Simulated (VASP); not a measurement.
# Si6Ru (Fm-3m) in VASP: relaxation of cell and atoms with PBE

Aim: the relaxation of cell and atoms of Si6Ru with PBE.

Program: VASP 6.6.1. These are calculated values, not measurements. Logs are shortened: lines on timing, memory, paths and dates and some standing lists are left out, and cuts for length are marked.

### Step 1. The cell of the first run

The structure is cubic, space group Fm-3m (No. 225). Conventional cell: a = 7.594 Å, b = 7.594 Å, c = 7.594 Å, α = 90.00°, β = 90.00°, γ = 90.00°. Within 3.5 Å of Si (site symmetry mmm) lie 8 Si at 2.68 Å and 2 Ru at 2.68 Å. Ru (site symmetry m-3m) has 12 Si at 2.68 Å within 3.5 Å.

The cell was generated, and may not be a known phase.

### Step 2. Relaxation of cell and atoms, PBE

INCAR reads:

```
SYSTEM = Si6Ru
ALGO = Normal
EDIFF = 1E-7
EDIFFG = -0.08
ENCUT = 500
GGA = PE
GGA_COMPAT = .False.
IBRION = 2
ISIF = 3
ISMEAR = 0
LASPH = .True.
LCHARG = .False.
LREAL = .False.
LWAVE = .False.
NELM = 120
NELMIN = 4
NSW = 36
PREC = Accurate
SIGMA = 0.2
```

KPOINTS reads:

```
k-points
0
Gamma
  4 4 4
  0 0 0
```

POSCAR reads:

```
Si6Ru
1.0
    0.0000000000      3.7969083100      3.7969083100
    3.7969083100      0.0000000000      3.7969083100
    3.7969083100      3.7969083100      0.0000000000
Si Ru
6 1
Direct
    0.5000000000      0.5000000000      0.0000000000
    0.5000000000      0.0000000000      0.5000000000
    0.0000000000      0.0000000000      0.5000000000
    0.0000000000      0.5000000000      0.0000000000
    0.0000000000      0.5000000000      0.5000000000
    0.5000000000      0.0000000000      0.0000000000
    0.0000000000      0.0000000000      0.0000000000
```

Potentials or basis: VASP PAW PBE potentials, release 64 (Si, Ru_pv).

The run is started by

```console
$ cat potpaw_PBE.64/Si/POTCAR potpaw_PBE.64/Ru_pv/POTCAR > POTCAR
$ mpirun -np 1 vasp_std > vasp.out
```

OUTCAR:

```text
SYSTEM = Si6Ru
   EDIFF = 1E-7
   EDIFFG = -0.08
   ENCUT = 500
   GGA = PE
   IBRION = 2
   ISIF = 3
   ISMEAR = 0
   LASPH = .True.
   LREAL = .False.
   NELM = 120
   NELMIN = 4
   NSW = 36
   PREC = Accurate

 ion  position               nearest neighbor table
   1  0.500  0.500  0.000-   4 2.68   6 2.68   2 2.68   5 2.68   2 2.68   6 2.68   7 2.68   4 2.68
                             5 2.68   7 2.68
   2  0.500  0.000  0.500-   3 2.68   6 2.68   1 2.68   6 2.68   7 2.68   1 2.68   5 2.68   3 2.68
                             5 2.68   7 2.68
   3  0.000  0.000  0.500-   2 2.68   5 2.68   7 2.68   4 2.68   6 2.68   7 2.68   4 2.68   5 2.68
                             2 2.68   6 2.68
   4  0.000  0.500  0.000-   1 2.68   5 2.68   7 2.68   3 2.68   5 2.68   3 2.68   6 2.68   7 2.68
                             1 2.68   6 2.68
   5  0.000  0.500  0.500-   3 2.68   4 2.68   1 2.68   4 2.68   7 2.68   2 2.68   3 2.68   7 2.68
                             1 2.68   2 2.68
   6  0.500  0.000  0.000-   1 2.68   2 2.68   7 2.68   2 2.68   3 2.68   1 2.68   4 2.68   3 2.68
                             4 2.68   7 2.68
   7  0.000  0.000  0.000-   3 2.68   4 2.68   6 2.68   2 2.68   3 2.68   5 2.68   1 2.68   4 2.68
                             5 2.68   1 2.68   2 2.68   6 2.68

  LATTYP: Found a face centered cubic cell.
 ALAT       =     7.5938166200

  Lattice vectors:

 A1 = (   0.0000000000,   3.7969083100,   3.7969083100)
 A2 = (   3.7969083100,   0.0000000000,   3.7969083100)
 A3 = (   3.7969083100,   3.7969083100,   0.0000000000)

Analysis of symmetry for initial positions (statically):
=====================================================================
 Subroutine PRICEL returns:
 Original cell was already a primitive cell.

 Routine SETGRP: Setting up the symmetry group for a
 face centered cubic supercell.

 Subroutine GETGRP returns: Found 48 space group operations
 (whereof 48 operations were pure point group operations)
 out of a pool of 48 trial point group operations.

The static configuration has the point symmetry O_h .

Analysis of symmetry for dynamics (positions and initial velocities):
=====================================================================
 Subroutine PRICEL returns:
 Original cell was already a primitive cell.

 Routine SETGRP: Setting up the symmetry group for a
 face centered cubic supercell.

 Subroutine GETGRP returns: Found 48 space group operations
 (whereof 48 operations were pure point group operations)
 out of a pool of 48 trial point group operations.

The dynamic configuration has the point symmetry O_h .

 Subroutine INISYM returns: Found 48 space group operations
 (whereof 48 operations are pure point group operations),
 and found     1 'primitive' translations

----------------------------------------------------------------------------------------

                                     Primitive cell

  volume of cell :     109.4764

  direct lattice vectors                    reciprocal lattice vectors
     0.000000000  3.796908310  3.796908310    -0.131686088  0.131686088  0.131686088
     3.796908310  0.000000000  3.796908310     0.131686088 -0.131686088  0.131686088
     3.796908310  3.796908310  0.000000000     0.131686088  0.131686088 -0.131686088

  length of vectors
     5.369639227  5.369639227  5.369639227     0.228086994  0.228086994  0.228086994

  position of ions in fractional coordinates (direct lattice)
     0.500000000  0.500000000  0.000000000
     0.500000000  0.000000000  0.500000000
     0.000000000  0.000000000  0.500000000
     0.000000000  0.500000000  0.000000000
     0.000000000  0.500000000  0.500000000
     0.500000000  0.000000000  0.000000000
     0.000000000  0.000000000  0.000000000

  ion indices of the primitive-cell ions
   primitive index   ion index
                 1           1
                 2           2
                 3           3
                 4           4
                 5           5
                 6           6
                 7           7

----------------------------------------------------------------------------------------

 KPOINTS: k-points

Automatic generation of k-mesh.
 Grid dimensions read from file:
 generate k-points for:    4    4    4

 Generating k-lattice:

  Cartesian coordinates                     Fractional coordinates (reciprocal lattice)
    -0.032921522  0.032921522  0.032921522     0.250000000  0.000000000  0.000000000
     0.032921522 -0.032921522  0.032921522     0.000000000  0.250000000  0.000000000
     0.032921522  0.032921522 -0.032921522     0.000000000  0.000000000  0.250000000

  Length of vectors
     0.057021749  0.057021749  0.057021749

  Shift w.r.t. Gamma in fractional coordinates (k-lattice)
     0.000000000  0.000000000  0.000000000

 Subroutine IBZKPT returns following result:
 ===========================================

 Found      8 irreducible k-points:

 Following reciprocal coordinates:
            Coordinates               Weight
  0.000000  0.000000  0.000000      1.000000
  0.250000  0.000000  0.000000      8.000000
  0.500000  0.000000  0.000000      4.000000
  0.250000  0.250000  0.000000      6.000000
  0.500000  0.250000  0.000000     24.000000
 -0.250000  0.250000  0.000000     12.000000
  0.500000  0.500000  0.000000      3.000000
 -0.250000  0.500000  0.250000      6.000000
   k-points           NKPTS =      8   k-points in BZ     NKDIM =      8   number of bands    NBANDS=     23
   number of dos      NEDOS =    301   number of ions     NIONS =      7
   total plane-waves  NPLWV =  64000
   dimension x,y,z NGX =    40 NGY =   40 NGZ =   40
   dimension x,y,z NGXF=    80 NGYF=   80 NGZF=   80
   ions per type =               6   1
   NGX,Y,Z   is equivalent  to a cutoff of  12.38, 12.38, 12.38 a.u.
   NGXF,Y,Z  is equivalent  to a cutoff of  24.77, 24.77, 24.77 a.u.
 SYSTEM =  Si6Ru
   PREC   = accura    normal or accurate (medium, high low for compatibility)
   ISTART =      0    job   : 0-new  1-cont  2-samecut
   ICHARG =      2    charge: 1-file 2-atom 10-const
   ISPIN  =      1    spin polarized calculation?
   LNONCOLLINEAR =      F non collinear calculations
   LSORBIT =      F    spin-orbit coupling
   LASPH  =      T    aspherical Exc in radial PAW
   ENCUT  =  500.0 eV  36.75 Ry    6.06 a.u.   9.79  9.79  9.79*2*pi/ulx,y,z
   NELM   =    120;   NELMIN=  4; NELMDL= -5     # of ELM steps
   EDIFF  = 0.1E-06   stopping-criterion for ELM
   LREAL  =      F    real-space projection
   EDIFFG = -.8E-01   stopping-criterion for IOM
   NSW    =     36    number of steps for IOM
   IBRION =      2    ionic relax: 0-MD 1-quasi-New 2-CG
   NFREE  =      1    steps in history (QN), initial steepest desc. (CG)
   ISIF   =      3    stress and relaxation
   ISYM   =      2    0-nonsym 1-usesym 2-fastsym
   POTIM  = 0.5000    time-step for ionic-motion
   TEBEG  =    0.0;   TEEND  =   0.0 temperature during run
   PSTRESS=    0.0 pullay stress
   NELECT =      38.0000    total number of electrons
   NUPDOWN=      -1.0000    fix difference up-down
   EMIN   =  10.00;   EMAX   =-10.00  energy-range for DOS
   EFERMI =   0.00;   METHOD = LEGACY
   ISMEAR =     0;   SIGMA  =   0.20  broadening in eV -4-tet -1-fermi 0-gaus
   EFERMI_NEDOS =   21; number of points for ismear=-14 and -15
   IALGO  =     38    algorithm
   IMIX   =      4    mixing-type and parameters
     AMIX     =   0.40;   BMIX     =  1.00
     AMIX_MAG =   1.60;   BMIX_MAG =  1.00
  volume/ion in A,a.u.               =      15.64       105.54
  Fermi-wavevector in a.u.,A,eV,Ry     =   1.150525  2.174176 18.010126  1.323707
  Thomas-Fermi vector in A             =   2.287188
   LORBIT       =      0    0 simple, 1 ext, 2 COOP (PROOUT), +10 PAW based schemes
   GGA     = PE    functional components
   LHFCALC =     F    Hartree Fock is set to
   AEXX    =    0.0000 exact exchange contribution
   IVDW    =     0    specifies the selected vdW correction
   LEPSILON=     F    determine dielectric tensor
   LRPA    =     F    only Hartree local field effects (RPA)
 conjugate gradient relaxation of ions
 non-spin polarized calculation
 Gauss-broadening in eV      SIGMA  =   0.20
  energy-cutoff  :      500.00
  volume of cell :      109.48
 maximum number of plane-waves:      2788
   NGX = 19   NGY = 19   NGZ = 19

--------------------------------------- Ionic step        1  -------------------------------------------

 number of electron      38.0000004 magnetization

 Free energy of the ion-electron system (eV)
  ---------------------------------------------------
  ext. energy  EPLUGINS =         0.00000000
  ---------------------------------------------------
  free energy    TOTEN  =       -39.59568967 eV

  energy without entropy =      -39.49833052  energy(sigma->0) =      -39.54701010

 E-fermi :   9.3944     XC(G=0): -11.0599

 val. band max:        9.3898151452   @ k =   0.5000   0.0000   0.0000
 cond. band min:       9.4642037603   @ k =   0.2500   0.2500   0.0000
 fundamental gap:      0.0743886150
 Fermi energy:         9.3943594291

 k-point     1 :       0.0000    0.0000    0.0000
  band No.  band energies     occupation
      1     -33.4063      2.00000
      2     -33.4063      2.00000
      3     -33.4063      2.00000
      4      -4.1627      2.00000
      5       1.5046      2.00000
      6       1.5046      2.00000
[... 15 lines left out ...]
     22       9.6607      0.05966
     23      10.2185      0.00000

 k-point     2 :       0.2500    0.0000    0.0000
  band No.  band energies     occupation
      1     -33.4066      2.00000
      2     -33.4063      2.00000
      3     -33.4063      2.00000
      4      -3.7061      2.00000
      5      -0.4287      2.00000
      6       1.6143      2.00000
[... 234 lines left out ...]
 POSITION                                       TOTAL-FORCE (eV/Angst)
 -----------------------------------------------------------------------------------
      1.85203      1.85203      3.70406        -0.000000      0.000000     -0.000000
      5.55608      3.70406      5.55608        -0.000000      0.000000     -0.000000
      1.85203      5.55608      3.70406         0.000000      0.000000     -0.000000
      1.85203      3.70406      5.55608        -0.000000     -0.000000      0.000000
      3.70406      5.55608      5.55608         0.000000      0.000000     -0.000000
      3.70406      5.55608      1.85203        -0.000000     -0.000000      0.000000
      3.70406      3.70406      7.40811         0.000000     -0.000000      0.000000
 -----------------------------------------------------------------------------------
    total drift:                               -0.000000     -0.000000      0.000000

  FREE ENERGIE OF THE ION-ELECTRON SYSTEM (eV)
  ---------------------------------------------------
  free  energy   TOTEN  =       -39.6799548480 eV

  energy  without entropy=      -39.5877279375  energy(sigma->0) =      -39.63384139

--------------------------------------- Ionic step        3  -------------------------------------------

 number of electron      37.9999999 magnetization

 Free energy of the ion-electron system (eV)
  ---------------------------------------------------
  ext. energy  EPLUGINS =         0.00000000
  ---------------------------------------------------
  free energy    TOTEN  =       -39.69401490 eV

  energy without entropy =      -39.59795245  energy(sigma->0) =      -39.64598368

 E-fermi :  10.1470     XC(G=0): -11.2963

 val. band max:       10.1022693631   @ k =   0.5000   0.0000   0.0000
 cond. band min:      10.1913311373   @ k =   0.2500   0.2500   0.0000
 fundamental gap:      0.0890617742
 Fermi energy:        10.1470040316

 k-point     1 :       0.0000    0.0000    0.0000
  band No.  band energies     occupation
      1     -32.8110      2.00000
      2     -32.8110      2.00000
      3     -32.8110      2.00000
      4      -3.9152      2.00000
      5       2.0036      2.00000
      6       2.0036      2.00000
[... 15 lines left out ...]
     22      10.5773      0.00235
     23      10.6912      0.00012

 k-point     2 :       0.2500    0.0000    0.0000
  band No.  band energies     occupation
      1     -32.8115      2.00000
      2     -32.8112      2.00000
      3     -32.8112      2.00000
      4      -3.4390      2.00000
      5      -0.0400      2.00000
      6       2.1107      2.00000
[... 184 lines left out ...]
 VOLUME and BASIS-vectors are now :
 -----------------------------------------------------------------------------
  energy-cutoff  :      500.00
  volume of cell :      103.69
      direct lattice vectors                 reciprocal lattice vectors
     0.000000000  3.728773886  3.728773886    -0.134092336  0.134092336  0.134092336
     3.728773886  0.000000000  3.728773886     0.134092336 -0.134092336  0.134092336
     3.728773886  3.728773886  0.000000000     0.134092336  0.134092336 -0.134092336

 POSITION                                       TOTAL-FORCE (eV/Angst)
 -----------------------------------------------------------------------------------
      1.86439      1.86439      3.72877        -0.000000      0.000000     -0.000000
      1.86439      3.72877      1.86439         0.000000     -0.000000     -0.000000
      1.86439      1.86439      0.00000        -0.000000      0.000000     -0.000000
      1.86439      0.00000      1.86439        -0.000000     -0.000000     -0.000000
      3.72877      1.86439      1.86439         0.000000      0.000000      0.000000
      0.00000      1.86439      1.86439         0.000000     -0.000000      0.000000
      0.00000      0.00000      0.00000         0.000000     -0.000000      0.000000
 -----------------------------------------------------------------------------------
    total drift:                               -0.000000     -0.000000     -0.000000

  FREE ENERGIE OF THE ION-ELECTRON SYSTEM (eV)
  ---------------------------------------------------
  free  energy   TOTEN  =       -39.6940149007 eV

  energy  without entropy=      -39.5979524548  energy(sigma->0) =      -39.64598368

 reached required accuracy - stopping structural energy minimisation
```

Wall time 1.8 min (1 thread of Intel Xeon (Emerald Rapids), shared host); peak memory 0.24 GiB.

What came out:

* Free energy: -39.6940 eV
* Relaxed volume: 14.81 Å³/atom
* Relaxed cell: a = 5.273 Å, b = 5.273 Å, c = 5.273 Å, α = 60.00°, β = 60.00°, γ = 60.00°
* Space group after relaxing (to 0.1 Å): Fm-3m (No. 225)
* Energy gained by relaxing: 14.0 meV/atom
* Ionic steps: 3
* Pressure after relaxing: 0.0 GPa
* Band gap on the k mesh: zero (bands 19 and 20 overlap by 0.78 eV)

Step by step:
```csv
step,energy change (eV),largest force (eV/Å),pressure (GPa),volume (Å³)
1,0.0000,0.0000,-5.19,109.48
2,-0.0843,0.0000,2.25,101.64
3,-0.0983,0.0000,0.00,103.69
```

Final structure:
```
Si Ru
1.0
     0.00000    3.72877    3.72877
     3.72877    0.00000    3.72877
     3.72877    3.72877    0.00000
Si Ru
6 1
Direct
  0.50000 0.50000 0.00000
  0.50000 0.00000 0.50000
  0.00000 0.00000 0.50000
  0.00000 0.50000 0.00000
  0.00000 0.50000 0.50000
  0.50000 0.00000 0.00000
  0.00000 0.00000 0.00000
```

The gap in the log of VASP goes by the Fermi energy; the results here count the filled bands.